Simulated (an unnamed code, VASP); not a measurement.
**Two plane-wave programs on Mo**

```
Mo
1.0
     2.97487    0.00000    0.00000
    -1.48743    2.57631    0.00000
     0.00000    0.00000    2.55518
Mo
1
Cartesian
  0.0000 0.0000 1.2776
```

Change from the starting cell: strain +0.0875 x Voigt [1, 1, 0, 0, 0, 0], atoms carried along.

Alike in both runs: task single point; functional r2SCAN; k mesh 18 × 18 × 18; occupations gaussian, width 0.15 eV; no spin polarisation.

|  | VASP | unnamed code |
| --- | --- | --- |
| version | VASP 6.6.1 | unnamed code |
| potentials or method | VASP PAW PBE potentials, release 64 (Mo_sv) | scalar-relativistic, plane waves, PAW |
| plane-wave cutoff (eV) | 520 | 500 |
| valence electrons in the cell | 14 | 14 |

```tsv
	VASP	unnamed code	unnamed code less VASP
gap on the k mesh at the Fermi level (eV)	none	none	-
pressure (GPa)	-24.7	-25.2	-0.55
traceless stress, the component that is largest in VASP (GPa)	5.14	4.77	-0.369
```

VASP's potentials were made for PBE, not for r2SCAN. A gap of «none» marks a metal or a gap that the smearing closes. With one functional, cell and mesh, what is left measures potentials, basis and numerics.

How long it took:

|  | VASP | unnamed code |
| --- | --- | --- |
| wall time | not given | 15 s |
| run on | 1 core | 1 thread |
| processor | AMD EPYC 9R45 (Zen 5) | AMD EPYC 7R43 (Zen 3) |
| launch command | `mpirun -np 1 vasp_std > vasp.out` | `dft run input.yaml --threads 1 --pin off --max-ram 2560MiB --backend cpu --events-out ev --progress --plain --runs-dir out` |

Each run was timed once on a shared host, so it is rough. A time includes anything else that the run computed. The unnamed code was a development build.
